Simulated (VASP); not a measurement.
# Li2O in VASP: single point with PBE

Aim: the single point of Li2O with PBE.

Everything below comes from runs of VASP 6.6.1. Logs are shortened: lines on timing, memory, paths and dates and some standing lists are left out, and cuts for length are marked.

### 1 The cell of the first run

The cell holds a slab with vacuum, 21 atoms: a = 3.270 Å, b = 4.625 Å, c = 23.811 Å, α = 90.00°, β = 90.00°, γ = 90.00°.

### 2 Single point, PBE

Contents of INCAR:

```
PREC = Accurate ; ENCUT = 650
EDIFF = 1E-6 ; ISMEAR = 0
SIGMA = 0.03 ; LREAL = False
LASPH = True ; NELM = 120
ALGO = Normal ; ISIF = 2
LWAVE = False ; LCHARG = True
LDIPOL = True ; IDIPOL = 3
DIPOL = 0.5 0.5 0.500 ; GGA = PE
LELF = True ; LVHAR = True
LVACPOTAV = True ; NBANDS = 58
GGA_COMPAT = False ; NELMDL = -8
```

Contents of KPOINTS:

```
regular mesh
0
Gamma
  8 6 1
```

Contents of POSCAR:

```
Li2O
1.0
    3.2703608551      0.0000000000      0.0000000000
    0.0000000000      4.6249886658      0.0000000000
    0.0000000000      0.0000000000     23.8111091086
O Li
7 14
Direct
    0.0000000000      0.0000000000      0.2939804260
    0.5000000000      0.5000000000      0.3626515061
    0.0000000000      0.0000000000      0.4313268087
    0.5000000000      0.5000000000      0.4999978887
    0.0000000000      0.0000000000      0.5686731913
    0.5000000000      0.5000000000      0.6373442714
    0.0000000000      0.0000000000      0.7060195740
    0.5000000000      0.2500000000      0.2939804260
    0.5000000000      0.7500000000      0.2939804260
    0.0000000000      0.7500000000      0.3626515061
    0.0000000000      0.2500000000      0.3626515061
    0.5000000000      0.2500000000      0.4313268087
    0.5000000000      0.7500000000      0.4313268087
    0.0000000000      0.7500000000      0.4999978887
    0.0000000000      0.2500000000      0.4999978887
    0.5000000000      0.2500000000      0.5686731913
    0.5000000000      0.7500000000      0.5686731913
    0.0000000000      0.7500000000      0.6373442714
    0.0000000000      0.2500000000      0.6373442714
    0.5000000000      0.2500000000      0.7060195740
    0.5000000000      0.7500000000      0.7060195740
```

Potentials or basis: VASP PAW PBE potentials, release 64 (O, Li_sv).

Started as:

```bash
cat potpaw_PBE.64/O/POTCAR potpaw_PBE.64/Li_sv/POTCAR > POTCAR
mpirun -np 1 vasp_std > vasp.out
```

OUTCAR:

```text
PREC = Accurate
   ENCUT = 650
   EDIFF = 1E-6
   ISMEAR = 0
   LREAL = False
   LASPH = True
   NELM = 120
   ISIF = 2
   GGA = PE
   NELMDL = -8

 ion  position               nearest neighbor table
   1  0.000  0.000  0.294-  10 2.00  11 2.00   8 2.00   9 2.00   8 2.00   9 2.00
   2  0.500  0.500  0.363-   8 2.00   9 2.00  10 2.00  11 2.00  10 2.00  11 2.00  12 2.00  13 2.00

   3  0.000  0.000  0.431-  14 2.00  15 2.00  12 2.00  13 2.00  12 2.00  13 2.00  10 2.00  11 2.00

   4  0.500  0.500  0.500-  12 2.00  13 2.00  14 2.00  15 2.00  14 2.00  15 2.00  16 2.00  17 2.00

   5  0.000  0.000  0.569-  18 2.00  19 2.00  16 2.00  17 2.00  16 2.00  17 2.00  14 2.00  15 2.00

   6  0.500  0.500  0.637-  16 2.00  17 2.00  18 2.00  19 2.00  18 2.00  19 2.00  20 2.00  21 2.00

   7  0.000  0.000  0.706-  20 2.00  21 2.00  20 2.00  21 2.00  18 2.00  19 2.00
   8  0.500  0.250  0.294-   2 2.00   1 2.00   1 2.00  11 2.31  11 2.31   9 2.31   9 2.31
   9  0.500  0.750  0.294-   2 2.00   1 2.00   1 2.00  10 2.31  10 2.31   8 2.31   8 2.31
  10  0.000  0.750  0.363-   1 2.00   2 2.00   2 2.00   3 2.00   9 2.31   9 2.31  11 2.31  11 2.31
                            13 2.31  13 2.31
  11  0.000  0.250  0.363-   1 2.00   2 2.00   2 2.00   3 2.00   8 2.31   8 2.31  10 2.31  10 2.31
                            12 2.31  12 2.31
  12  0.500  0.250  0.431-   4 2.00   3 2.00   3 2.00   2 2.00  15 2.31  15 2.31  13 2.31  13 2.31
                            11 2.31  11 2.31
  13  0.500  0.750  0.431-   4 2.00   3 2.00   3 2.00   2 2.00  14 2.31  14 2.31  12 2.31  12 2.31
                            10 2.31  10 2.31
  14  0.000  0.750  0.500-   3 2.00   4 2.00   4 2.00   5 2.00  13 2.31  13 2.31  15 2.31  15 2.31
                            17 2.31  17 2.31
  15  0.000  0.250  0.500-   3 2.00   4 2.00   4 2.00   5 2.00  12 2.31  12 2.31  14 2.31  14 2.31
                            16 2.31  16 2.31
  16  0.500  0.250  0.569-   6 2.00   5 2.00   5 2.00   4 2.00  19 2.31  19 2.31  17 2.31  17 2.31
                            15 2.31  15 2.31
  17  0.500  0.750  0.569-   6 2.00   5 2.00   5 2.00   4 2.00  18 2.31  18 2.31  16 2.31  16 2.31
                            14 2.31  14 2.31
  18  0.000  0.750  0.637-   5 2.00   6 2.00   6 2.00   7 2.00  17 2.31  17 2.31  19 2.31  19 2.31
                            21 2.31  21 2.31
  19  0.000  0.250  0.637-   5 2.00   6 2.00   6 2.00   7 2.00  16 2.31  16 2.31  18 2.31  18 2.31
                            20 2.31  20 2.31
  20  0.500  0.250  0.706-   7 2.00   7 2.00   6 2.00  21 2.31  21 2.31  19 2.31  19 2.31
  21  0.500  0.750  0.706-   7 2.00   7 2.00   6 2.00  20 2.31  20 2.31  18 2.31  18 2.31

  LATTYP: Found a simple orthorhombic cell.
 ALAT       =     3.2703608551
 B/A-ratio  =     1.4142135595
 C/A-ratio  =     7.2808812738

  Lattice vectors:

 A1 = (   3.2703608551,   0.0000000000,   0.0000000000)
 A2 = (   0.0000000000,   4.6249886658,   0.0000000000)
 A3 = (   0.0000000000,   0.0000000000,  23.8111091086)

Analysis of symmetry for initial positions (statically):
=====================================================================
 Subroutine PRICEL returns:
 Original cell was already a primitive cell.

 Routine SETGRP: Setting up the symmetry group for a
 simple orthorhombic supercell.

 Subroutine GETGRP returns: Found  8 space group operations
 (whereof  8 operations were pure point group operations)
 out of a pool of  8 trial point group operations.

The static configuration has the point symmetry D_2h.

Analysis of symmetry for dynamics (positions and initial velocities):
=====================================================================
 Subroutine PRICEL returns:
 Original cell was already a primitive cell.

 Routine SETGRP: Setting up the symmetry group for a
 simple orthorhombic supercell.

 Subroutine GETGRP returns: Found  8 space group operations
 (whereof  8 operations were pure point group operations)
 out of a pool of  8 trial point group operations.

The dynamic configuration has the point symmetry D_2h.

 Subroutine INISYM returns: Found  8 space group operations
 (whereof  8 operations are pure point group operations),
 and found     1 'primitive' translations

----------------------------------------------------------------------------------------

                                     Primitive cell

  volume of cell :     360.1521

  direct lattice vectors                    reciprocal lattice vectors
     3.270360855  0.000000000  0.000000000     0.305776654  0.000000000  0.000000000
     0.000000000  4.624988666  0.000000000     0.000000000  0.216216746  0.000000000
[... 65 lines left out ...]
     0.000000000  0.000000000  0.041997204     0.000000000  0.000000000  1.000000000

  Length of vectors
     0.038222082  0.036036124  0.041997204

  Shift w.r.t. Gamma in fractional coordinates (k-lattice)
     0.000000000  0.000000000  0.000000000

 Subroutine IBZKPT returns following result:
 ===========================================

 Found     20 irreducible k-points:

 Following reciprocal coordinates:
            Coordinates               Weight
  0.000000  0.000000  0.000000      1.000000
  0.125000  0.000000  0.000000      2.000000
  0.250000  0.000000  0.000000      2.000000
  0.375000  0.000000  0.000000      2.000000
  0.500000  0.000000  0.000000      1.000000
  0.000000  0.166667  0.000000      2.000000
[... 12 lines left out ...]
  0.375000  0.500000  0.000000      2.000000
  0.500000  0.500000  0.000000      1.000000
   k-points           NKPTS =     20   k-points in BZ     NKDIM =     20   number of bands    NBANDS=     58
   number of dos      NEDOS =    301   number of ions     NIONS =     21
   total plane-waves  NPLWV = 224000
   dimension x,y,z NGX =    28 NGY =   40 NGZ =  200
   dimension x,y,z NGXF=    56 NGYF=   80 NGZF=  400
   ions per type =               7  14
   NGX,Y,Z   is equivalent  to a cutoff of  14.23, 14.38, 13.96 a.u.
   NGXF,Y,Z  is equivalent  to a cutoff of  28.47, 28.76, 27.93 a.u.
 SYSTEM =  unknown system
   PREC   = accura    normal or accurate (medium, high low for compatibility)
   ISTART =      0    job   : 0-new  1-cont  2-samecut
   ICHARG =      2    charge: 1-file 2-atom 10-const
   ISPIN  =      1    spin polarized calculation?
   LNONCOLLINEAR =      F non collinear calculations
   LSORBIT =      F    spin-orbit coupling
   LASPH  =      T    aspherical Exc in radial PAW
   ENCUT  =  650.0 eV  47.77 Ry    6.91 a.u.   6.80  9.61 49.50*2*pi/ulx,y,z
   NELM   =    120;   NELMIN=  2; NELMDL= -8     # of ELM steps
   EDIFF  = 0.1E-05   stopping-criterion for ELM
   LREAL  =      F    real-space projection
   EDIFFG = 0.1E-04   stopping-criterion for IOM
   NSW    =      0    number of steps for IOM
   IBRION =     -1    ionic relax: 0-MD 1-quasi-New 2-CG
   NFREE  =      0    steps in history (QN), initial steepest desc. (CG)
   ISIF   =      2    stress and relaxation
   ISYM   =      2    0-nonsym 1-usesym 2-fastsym
   POTIM  = 0.5000    time-step for ionic-motion
   TEBEG  =    0.0;   TEEND  =   0.0 temperature during run
   PSTRESS=    0.0 pullay stress
   NELECT =      84.0000    total number of electrons
   NUPDOWN=      -1.0000    fix difference up-down
   EMIN   =  10.00;   EMAX   =-10.00  energy-range for DOS
   EFERMI =   0.00;   METHOD = LEGACY
   ISMEAR =     0;   SIGMA  =   0.03  broadening in eV -4-tet -1-fermi 0-gaus
   EFERMI_NEDOS =   21; number of points for ismear=-14 and -15
   IALGO  =     38    algorithm
   IMIX   =      4    mixing-type and parameters
     AMIX     =   0.40;   BMIX     =  1.00
     AMIX_MAG =   1.60;   BMIX_MAG =  1.00
  volume/ion in A,a.u.               =      17.15       115.73
  Fermi-wavevector in a.u.,A,eV,Ry     =   1.007719  1.904312 13.816672  1.015497
  Thomas-Fermi vector in A             =   2.140541
   LORBIT       =      0    0 simple, 1 ext, 2 COOP (PROOUT), +10 PAW based schemes
   GGA     = PE    functional components
   LHFCALC =     F    Hartree Fock is set to
   AEXX    =    0.0000 exact exchange contribution
   IVDW    =     0    specifies the selected vdW correction
   LEPSILON=     F    determine dielectric tensor
   LRPA    =     F    only Hartree local field effects (RPA)
 non-spin polarized calculation
 Gauss-broadening in eV      SIGMA  =   0.03
  energy-cutoff  :      650.00
  volume of cell :      360.15
 maximum number of plane-waves:     13610
 NGX is ok and might be reduce to    28
   NGX = 13   NGY = 19   NGZ = 99

 number of electron      84.0000091 magnetization

 dipolmoment           0.000000      0.000000      0.001435 electrons x Angstroem

 Free energy of the ion-electron system (eV)
  ---------------------------------------------------
  ext. energy  EPLUGINS =         0.00000000
  ---------------------------------------------------
  free energy    TOTEN  =       -98.38784633 eV

  energy without entropy =      -98.38784633  energy(sigma->0) =      -98.38784633

 E-fermi :  -1.4773     XC(G=0):  -5.3203

 val. band max:       -1.7695337258   @ k =   0.0000   0.0000   0.0000
 cond. band min:       1.4737217310   @ k =   0.0000   0.0000   0.0000
 fundamental gap:      3.2432554568
 Fermi energy:        -1.4773260821

 k-point     1 :       0.0000    0.0000    0.0000
  band No.  band energies     occupation
      1     -45.5737      2.00000
      2     -45.5566      2.00000
      3     -45.4679      2.00000
      4     -45.4507      2.00000
      5     -45.0650      2.00000
      6     -45.0064      2.00000
[... 1129 lines left out ...]
     53       7.2810      0.00000
     54       7.5081      0.00000
 [bands above 54 left out]

------------------------ aborting loop because EDIFF is reached ----------------------------------------

  FORCE on cell =-STRESS in cart. coord.  units (eV):
  Direction    XX          YY          ZZ          XY          YZ          ZX
  --------------------------------------------------------------------------------------
  -------------------------------------------------------------------------------------
  Total       -5.0432931     -1.2052140     -2.0122453      0.0000000      0.0000000      0.0000000
  in kB      -22.4356583     -5.3615306     -8.9517003      0.0000000      0.0000000      0.0000000
  external PRESSURE =     -12.2496297 kB  Pullay stress =       0.0000000 kB

 VOLUME and BASIS-vectors are now :
 -----------------------------------------------------------------------------
  energy-cutoff  :      650.00
  volume of cell :      360.15
      direct lattice vectors                 reciprocal lattice vectors
     3.270360855  0.000000000  0.000000000     0.305776654  0.000000000  0.000000000
     0.000000000  4.624988666  0.000000000     0.000000000  0.216216746  0.000000000
     0.000000000  0.000000000 23.811109109     0.000000000  0.000000000  0.041997204

 POSITION                                       TOTAL-FORCE (eV/Angst)
 -----------------------------------------------------------------------------------
      0.00000      0.00000      7.00000         0.000000     -0.000000      0.632838
      1.63518      2.31249      8.63513         0.000000     -0.000000     -0.437494
      0.00000      0.00000     10.27037         0.000000     -0.000000      0.090339
      1.63518      2.31249     11.90550         0.000000     -0.000000      0.000000
      0.00000      0.00000     13.54074         0.000000     -0.000000     -0.090339
      1.63518      2.31249     15.17587         0.000000     -0.000000      0.437494
[... 13 lines left out ...]
      1.63518      1.15625     16.81111         0.000000     -1.116824      0.073136
      1.63518      3.46874     16.81111         0.000000      1.116824      0.073136
 -----------------------------------------------------------------------------------
    total drift:                                0.000000      0.000000      0.438947

  FREE ENERGIE OF THE ION-ELECTRON SYSTEM (eV)
  ---------------------------------------------------
  free  energy   TOTEN  =       -98.3878463346 eV

  energy  without entropy=      -98.3878463346  energy(sigma->0) =      -98.38784633

 vacuum level on the upper side and lower side of the slab         3.238         3.221
```

Wall time 24 min (1 thread of Intel Xeon Platinum 8259CL at 2.50GHz (Skylake/Cascade Lake), shared host); peak memory 0.75 GiB.

What came out:

| Quantity | Value |
| --- | --- |
| Free energy | -98.3878 eV |
| Largest force | 1.119 eV/Å |
| Band gap on the k mesh | 3.24 eV |

Forces on the atoms (eV/Å):
```
O    0.000  0.000  0.633
O    0.000  0.000 -0.437
O    0.000  0.000  0.090
O    0.000  0.000  0.000
O    0.000  0.000 -0.090
O    0.000  0.000  0.437
O    0.000  0.000 -0.633
Li   0.000 -1.117 -0.073
Li   0.000  1.117 -0.073
Li   0.000  0.161 -0.071
Li   0.000 -0.161 -0.071
Li   0.000 -0.057 -0.002
Li   0.000  0.057 -0.002
Li   0.000  0.023  0.000
Li   0.000 -0.023  0.000
Li   0.000 -0.057  0.002
Li   0.000  0.057  0.002
Li   0.000  0.161  0.071
Li   0.000 -0.161  0.071
Li   0.000 -1.117  0.073
Li   0.000  1.117  0.073
```
